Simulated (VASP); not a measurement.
Here is a VASP 6.6.1 calculation.

File INCAR:

```
  ALGO = Normal
  EDIFF = 1E-6
  ENCUT = 520
  GGA = CA
  ISIF = 2
  ISMEAR = -1
  LASPH = True
  LCHARG = True
  LELF = True
  LREAL = False
  LVHAR = True
  LWAVE = False
  NBANDS = 14
  NELM = 100
  PREC = Accurate
  SIGMA = 0.05
```

KPOINTS

```
k-points
0
Gamma
  14 14 14
```

File POSCAR:

```
ScAl
1.0
    1.5828569181     -0.9138628677      4.5104015995
    0.0000000000      1.8277257355      4.5104015995
   -1.5828569181     -0.9138628677      4.5104015995
Al Sc
1 1
Direct
    0.0000000000      0.0000000000      0.0000000000
    0.5000000000      0.5000000000      0.5000000000
```

Potentials or basis: VASP PAW LDA potentials, release 64 (Al, Sc_sv).

Launch:

```bash
$ cat potpaw_LDA.64/Al/POTCAR potpaw_LDA.64/Sc_sv/POTCAR > POTCAR
$ mpirun -np 1 vasp_std > vasp.out
```

(1) What does it give for the pressure?

(2) What does it give for the band gap on the k mesh?

## Answers

(1) 0.2 GPa.

(2) zero (bands 7 and 8 overlap by 1.59 eV).

Run time: the LDA single point behind this (2 atoms in its input) took 3.3 min (wall time) on one MPI rank of AMD EPYC 7R13 (Zen 3). The host was shared with other jobs, which can slow a run.
